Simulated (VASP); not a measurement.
# AlNi3 (Immm) in VASP: single point with r2SCAN

Aim: the single point of AlNi3 with r2SCAN.

Everything below comes from runs of VASP 6.6.1. Logs are shortened: lines on timing, memory, paths and dates and some standing lists are left out, and cuts for length are marked.

## 1. The cell of the first run

The structure is orthorhombic, space group Immm (No. 71). The conventional cell has a = 3.962 Å, b = 3.962 Å, c = 5.604 Å, α = 90.00°, β = 90.00°, γ = 90.00°. Within 3.0 Å of Al (site symmetry mmm) lie 14 Ni at 2.27 to 2.80 Å. Ni (site symmetry mm2) has 9 Ni at 2.20 to 2.87 Å and 4 Al at 2.27 to 2.61 Å within 2.9 Å. Ni (site symmetry mmm) has 8 Ni at 2.27 to 2.61 Å and 6 Al at 2.80 Å within 3.0 Å.

## 2. Single point, r2SCAN (atoms displaced along a vibrational mode)

The input, POSCAR:

```
AlNi3
1.0
    0.0000000000      2.8018887551      2.8018887551
    2.8018887551      0.0000000000      2.8018887551
    2.8018887551      2.8018887551      0.0000000000
Al Ni
1 3
Direct
    0.5000000000      0.5000000000      0.5000000000
    0.1964646840      0.3035353160      0.1964646840
    0.0000000000      0.0000000000      0.0000000000
    0.8035353160      0.6964646840      0.8035353160
```

The input, INCAR.step1:

```
ALGO     = Normal         # electronic algorithm
EDIFF    = 1E-4           # SCF threshold, eV
ENCUT    = 520            # plane-wave cutoff, eV
GGA      = PE             # functional
ISMEAR   = 0              # smearing method
LASPH    = True           # aspherical terms in the spheres
LCHARG   = False          # write CHGCAR
LREAL    = False          # projectors in reciprocal space
LWAVE    = True           # write WAVECAR
NBANDS   = 24             # bands
NELM     = 80             # most SCF steps
PREC     = Accurate       # precision mode
SIGMA    = 0.15           # smearing width, eV
```

The input, INCAR.step2:

```
ALGO     = Normal         # electronic algorithm
EDIFF    = 1E-6           # SCF threshold, eV
ENCUT    = 520            # plane-wave cutoff, eV
ISIF     = 2              # what is computed and relaxed
ISMEAR   = 0              # smearing method
ISTART   = 1            
LASPH    = True           # aspherical terms in the spheres
LCHARG   = False          # write CHGCAR
LMIXTAU  = True         
LREAL    = False          # projectors in reciprocal space
LWAVE    = False          # write WAVECAR
METAGGA  = R2SCAN         # meta-GGA
NBANDS   = 24             # bands
NELM     = 80             # most SCF steps
PREC     = Accurate       # precision mode
SIGMA    = 0.15           # smearing width, eV
```

The input, KPOINTS:

```
k-points
0
Gamma
  14 14 14
```

Potentials or basis: VASP PAW PBE potentials, release 64 (Al, Ni).

On the command line:

```sh
> cat potpaw_PBE.64/Al/POTCAR potpaw_PBE.64/Ni/POTCAR > POTCAR
> cp INCAR.step1 INCAR
> mpirun -np 1 vasp_std > vasp.out
> cp INCAR.step2 INCAR
> mpirun -np 1 vasp_std > vasp.out
```

OUTCAR:

```text
EDIFF = 1E-6
   ENCUT = 520
   ISIF = 2
   ISMEAR = 0
   ISTART = 1
   LASPH = True
   LREAL = False
   METAGGA = R2SCAN
   NELM = 80
   PREC = Accurate

 ion  position               nearest neighbor table
   1  0.500  0.500  0.500-   2 2.27   2 2.27   4 2.27   4 2.27   4 2.61   2 2.61   4 2.61   2 2.61
                             3 2.80   3 2.80   3 2.80   3 2.80   3 2.80   3 2.80
   2  0.196  0.304  0.196-   4 2.20   3 2.27   3 2.27   1 2.27   1 2.27   3 2.61   1 2.61   1 2.61
                             3 2.61   4 2.87   4 2.87   4 2.87   4 2.87
   3  0.000  0.000  0.000-   4 2.27   2 2.27   4 2.27   2 2.27   4 2.61   2 2.61   4 2.61   2 2.61
                             1 2.80   1 2.80   1 2.80   1 2.80   1 2.80   1 2.80
   4  0.804  0.696  0.804-   2 2.20   1 2.27   1 2.27   3 2.27   3 2.27   1 2.61   3 2.61   1 2.61
                             3 2.61   2 2.87   2 2.87   2 2.87   2 2.87

  LATTYP: Found a face centered cubic cell.
 ALAT       =     5.6037775102

  Lattice vectors:

 A1 = (   0.0000000000,   2.8018887551,   2.8018887551)
 A2 = (   2.8018887551,   0.0000000000,   2.8018887551)
 A3 = (   2.8018887551,   2.8018887551,   0.0000000000)

Analysis of symmetry for initial positions (statically):
=====================================================================
 Subroutine PRICEL returns:
 Original cell was already a primitive cell.

 Routine SETGRP: Setting up the symmetry group for a
 face centered cubic supercell.

 Subroutine GETGRP returns: Found  8 space group operations
 (whereof  8 operations were pure point group operations)
 out of a pool of 48 trial point group operations.

The static configuration has the point symmetry D_2h.

Analysis of symmetry for dynamics (positions and initial velocities):
=====================================================================
 Subroutine PRICEL returns:
 Original cell was already a primitive cell.

 Routine SETGRP: Setting up the symmetry group for a
 face centered cubic supercell.

 Subroutine GETGRP returns: Found  8 space group operations
 (whereof  8 operations were pure point group operations)
 out of a pool of 48 trial point group operations.

The dynamic configuration has the point symmetry D_2h.

 Subroutine INISYM returns: Found  8 space group operations
 (whereof  8 operations are pure point group operations),
 and found     1 'primitive' translations

----------------------------------------------------------------------------------------

                                     Primitive cell

  volume of cell :      43.9929

  direct lattice vectors                    reciprocal lattice vectors
     0.000000000  2.801888755  2.801888755    -0.178451053  0.178451053  0.178451053
     2.801888755  0.000000000  2.801888755     0.178451053 -0.178451053  0.178451053
     2.801888755  2.801888755  0.000000000     0.178451053  0.178451053 -0.178451053

  length of vectors
     3.962469078  3.962469078  3.962469078     0.309086291  0.309086291  0.309086291

  position of ions in fractional coordinates (direct lattice)
     0.500000000  0.500000000  0.500000000
     0.196464684  0.303535316  0.196464684
     0.000000000  0.000000000  0.000000000
     0.803535316  0.696464684  0.803535316

  ion indices of the primitive-cell ions
   primitive index   ion index
                 1           1
                 2           2
                 3           3
                 4           4

----------------------------------------------------------------------------------------

 KPOINTS: k-points

Automatic generation of k-mesh.
 Grid dimensions read from file:
 generate k-points for:   14   14   14

 Generating k-lattice:

  Cartesian coordinates                     Fractional coordinates (reciprocal lattice)
    -0.012746504  0.012746504  0.012746504     0.071428571  0.000000000  0.000000000
     0.012746504 -0.012746504  0.012746504     0.000000000  0.071428571  0.000000000
     0.012746504  0.012746504 -0.012746504     0.000000000  0.000000000  0.071428571

  Length of vectors
     0.022077592  0.022077592  0.022077592

  Shift w.r.t. Gamma in fractional coordinates (k-lattice)
     0.000000000  0.000000000  0.000000000

 Subroutine IBZKPT returns following result:
 ===========================================

 Found    428 irreducible k-points:

 Following reciprocal coordinates:
            Coordinates               Weight
  0.000000  0.000000  0.000000      1.000000
  0.071429  0.000000  0.000000      4.000000
  0.000000  0.071429  0.000000      4.000000
  0.142857  0.000000  0.000000      4.000000
  0.000000  0.142857  0.000000      4.000000
  0.214286  0.000000  0.000000      4.000000
[... 16 lines left out ...]
  0.000000  0.214286  0.071429      8.000000
  0.071429  0.000000  0.214286      4.000000
 [... further k-points ...]
   k-points           NKPTS =    428   k-points in BZ     NKDIM =    428   number of bands    NBANDS=     24
   number of dos      NEDOS =    301   number of ions     NIONS =      4
   total plane-waves  NPLWV =  27000
   dimension x,y,z NGX =    30 NGY =   30 NGZ =   30
   dimension x,y,z NGXF=    60 NGYF=   60 NGZF=   60
   ions per type =               1   3
   NGX,Y,Z   is equivalent  to a cutoff of  12.59, 12.59, 12.59 a.u.
   NGXF,Y,Z  is equivalent  to a cutoff of  25.17, 25.17, 25.17 a.u.
 SYSTEM =  unknown system
   PREC   = accura    normal or accurate (medium, high low for compatibility)
   ISTART =      1    job   : 0-new  1-cont  2-samecut
   ICHARG =      0    charge: 1-file 2-atom 10-const
   ISPIN  =      1    spin polarized calculation?
   LNONCOLLINEAR =      F non collinear calculations
   LSORBIT =      F    spin-orbit coupling
   LASPH  =      T    aspherical Exc in radial PAW
   ENCUT  =  520.0 eV  38.22 Ry    6.18 a.u.   7.37  7.37  7.37*2*pi/ulx,y,z
   NELM   =     80;   NELMIN=  2; NELMDL=  0     # of ELM steps
   EDIFF  = 0.1E-05   stopping-criterion for ELM
   LREAL  =      F    real-space projection
   EDIFFG = 0.1E-04   stopping-criterion for IOM
   NSW    =      0    number of steps for IOM
   IBRION =     -1    ionic relax: 0-MD 1-quasi-New 2-CG
   NFREE  =      0    steps in history (QN), initial steepest desc. (CG)
   ISIF   =      2    stress and relaxation
   ISYM   =      2    0-nonsym 1-usesym 2-fastsym
   POTIM  = 0.5000    time-step for ionic-motion
   TEBEG  =    0.0;   TEEND  =   0.0 temperature during run
   PSTRESS=    0.0 pullay stress
   NELECT =      33.0000    total number of electrons
   NUPDOWN=      -1.0000    fix difference up-down
   EMIN   =  10.00;   EMAX   =-10.00  energy-range for DOS
   EFERMI =   0.00;   METHOD = LEGACY
   ISMEAR =     0;   SIGMA  =   0.15  broadening in eV -4-tet -1-fermi 0-gaus
   EFERMI_NEDOS =   21; number of points for ismear=-14 and -15
   IALGO  =     38    algorithm
   IMIX   =      4    mixing-type and parameters
     AMIX     =   0.40;   BMIX     =  1.00
     AMIX_MAG =   1.60;   BMIX_MAG =  1.00
  volume/ion in A,a.u.               =      11.00        74.22
  Fermi-wavevector in a.u.,A,eV,Ry     =   1.487483  2.810935 30.104316  2.212605
  Thomas-Fermi vector in A             =   2.600638
   LORBIT       =      0    0 simple, 1 ext, 2 COOP (PROOUT), +10 PAW based schemes
   METAGGA = R2SCAN    functional components
   LHFCALC =     F    Hartree Fock is set to
   AEXX    =    0.0000 exact exchange contribution
   IVDW    =     0    specifies the selected vdW correction
   LEPSILON=     F    determine dielectric tensor
   LRPA    =     F    only Hartree local field effects (RPA)
 non-spin polarized calculation
 Gauss-broadening in eV      SIGMA  =   0.15
  energy-cutoff  :      520.00
  volume of cell :       43.99
 maximum number of plane-waves:      1243
 NGX is ok and might be reduce to    30

 number of electron      33.0000009 magnetization

 Free energy of the ion-electron system (eV)
  ---------------------------------------------------
  ext. energy  EPLUGINS =         0.00000000
  ---------------------------------------------------
  free energy    TOTEN  =       -43.09038914 eV

  energy without entropy =      -43.05995311  energy(sigma->0) =      -43.07517113

 E-fermi :   9.8338     XC(G=0): -13.8275

 val. band max:        9.8299780147   @ k =   0.5000   0.2857   0.0714
 cond. band min:       9.8362106468   @ k =  -0.3571   0.0714   0.0000
 fundamental gap:      0.0062326322
 Fermi energy:         9.8337855515

 k-point     1 :       0.0000    0.0000    0.0000
  band No.  band energies     occupation
      1      -0.8727      2.00000
      2       5.7560      2.00000
      3       5.8615      2.00000
      4       5.8700      2.00000
      5       5.9696      2.00000
      6       6.3069      2.00000
[... 16 lines left out ...]
     23      18.2505      0.00000
     24      18.5794      0.00000

 k-point     2 :       0.0714    0.0000    0.0000
  band No.  band energies     occupation
      1      -0.7930      2.00000
      2       5.7342      2.00000
      3       5.8027      2.00000
      4       5.8621      2.00000
      5       6.0756      2.00000
      6       6.3059      2.00000
[... 16 lines left out ...]
     23      18.3470      0.00000
     24      18.5347      0.00000

 k-point     3 :       0.0000    0.0714    0.0000
  band No.  band energies     occupation
      1      -0.7935      2.00000
      2       5.7179      2.00000
      3       5.7517      2.00000
      4       5.9452      2.00000
      5       6.0449      2.00000
      6       6.2991      2.00000
[... 16 lines left out ...]
     23      18.2942      0.00000
     24      18.6824      0.00000

 k-point     4 :       0.1429    0.0000    0.0000
  band No.  band energies     occupation
      1      -0.5556      2.00000
      2       5.6503      2.00000
      3       5.7414      2.00000
      4       5.8602      2.00000
      5       6.2463      2.00000
      6       6.3151      2.00000
[... 16 lines left out ...]
     23      18.1743      0.00000
     24      18.3655      0.00000

 k-point     5 :       0.0000    0.1429    0.0000
  band No.  band energies     occupation
      1      -0.5580      2.00000
      2       5.6005      2.00000
      3       5.6827      2.00000
      4       6.0258      2.00000
      5       6.0870      2.00000
      6       6.3662      2.00000
[... 16 lines left out ...]
     23      18.1108      0.00000
     24      18.6865      0.00000

 k-point     6 :       0.2143    0.0000    0.0000
  band No.  band energies     occupation
      1      -0.1650      2.00000
      2       5.4410      2.00000
      3       5.7163      2.00000
      4       5.8612      2.00000
      5       6.3514      2.00000
      6       6.4301      2.00000
[... 16 lines left out ...]
     23      18.2855      0.00000
     24      18.7730      0.00000
[... 379 lines left out ...]
 k-point    21 :       0.1429    0.0714    0.1429
  band No.  band energies     occupation
      1      -0.5836      2.00000
      2       5.7513      2.00000
      3       5.7867      2.00000
      4       5.9571      2.00000
      5       6.0226      2.00000
      6       6.2764      2.00000
[... 16 lines left out ...]
     23      17.5617      0.00000
     24      18.9813      0.00000

 k-point    22 :       0.2143    0.0714    0.0000
  band No.  band energies     occupation
      1      -0.2424      2.00000
      2       5.3780      2.00000
      3       5.7531      2.00000
      4       5.9288      2.00000
      5       6.3248      2.00000
      6       6.4440      2.00000
[... 16 lines left out ...]
     23      17.9907      0.00000
     24      19.2719      0.00000

 k-point    23 :       0.0000    0.2143    0.0714
  band No.  band energies     occupation
      1      -0.2477      2.00000
      2       5.3284      2.00000
      3       5.6944      2.00000
      4       6.0860      2.00000
      5       6.2094      2.00000
      6       6.4391      2.00000
[... 16 lines left out ...]
     23      17.3913      0.00000
     24      19.3306      0.00000

 k-point    24 :       0.0714    0.0000    0.2143
  band No.  band energies     occupation
      1      -0.2443      2.00000
      2       5.5810      2.00000
      3       5.7880      2.00000
      4       5.8567      2.00000
      5       6.2323      2.00000
      6       6.3579      2.00000
[... 16 lines left out ...]
     23      17.3103      0.00000
     24      19.3649      0.00000

 [... further k-points ...]

------------------------ aborting loop because EDIFF is reached ----------------------------------------

  FORCE on cell =-STRESS in cart. coord.  units (eV):
  Direction    XX          YY          ZZ          XY          YZ          ZX
  --------------------------------------------------------------------------------------
  -------------------------------------------------------------------------------------
  Total        3.2264773      4.6575658      3.2264773      0.0000000      0.0000000      0.1930367
  in kB      117.5050511    169.6238530    117.5050511      0.0000000      0.0000000      7.0302036
  external PRESSURE =     134.8779850 kB  Pullay stress =       0.0000000 kB

 VOLUME and BASIS-vectors are now :
 -----------------------------------------------------------------------------
  energy-cutoff  :      520.00
  volume of cell :       43.99
      direct lattice vectors                 reciprocal lattice vectors
     0.000000000  2.801888755  2.801888755    -0.178451053  0.178451053  0.178451053
     2.801888755  0.000000000  2.801888755     0.178451053 -0.178451053  0.178451053
     2.801888755  2.801888755  0.000000000     0.178451053  0.178451053 -0.178451053

 POSITION                                       TOTAL-FORCE (eV/Angst)
 -----------------------------------------------------------------------------------
      2.80189      2.80189      2.80189         0.000000      0.000000     -0.000000
      1.40094      1.10094      1.40094        -0.000000      4.047817     -0.000000
      0.00000      0.00000      0.00000         0.000000      0.000000      0.000000
      4.20283      4.50283      4.20283         0.000000     -4.047817      0.000000
 -----------------------------------------------------------------------------------
    total drift:                                0.000000      0.000000     -0.000000

  FREE ENERGIE OF THE ION-ELECTRON SYSTEM (eV)
  ---------------------------------------------------
  free  energy   TOTEN  =       -43.0903891360 eV

  energy  without entropy=      -43.0599531141  energy(sigma->0) =      -43.07517113
```

Wall time 17 min (1 thread of Intel Xeon 6975P-C (Granite Rapids), shared host); peak memory 0.48 GiB.

What came out:

- Free energy: -43.0904 eV
- Pressure: 13.5 GPa
- Largest force: 4.048 eV/Å
- Band gap on the k mesh: zero (an odd number of electrons rules out a gap without spin polarisation)

Forces on the atoms (eV/Å):
```
Al   0.000  0.000  0.000
Ni   0.000  4.048  0.000
Ni   0.000  0.000  0.000
Ni   0.000 -4.048  0.000
```

Caveat: the cell differs from its parent crystal (atoms displaced along a vibrational mode); the stress differs along the axes, from 12 to 17 GPa; the PAW data sets were made with another functional, which shifts forces and pressure a little. Spin polarisation is off, so any magnetic state and its effect on volume and gap are missing.
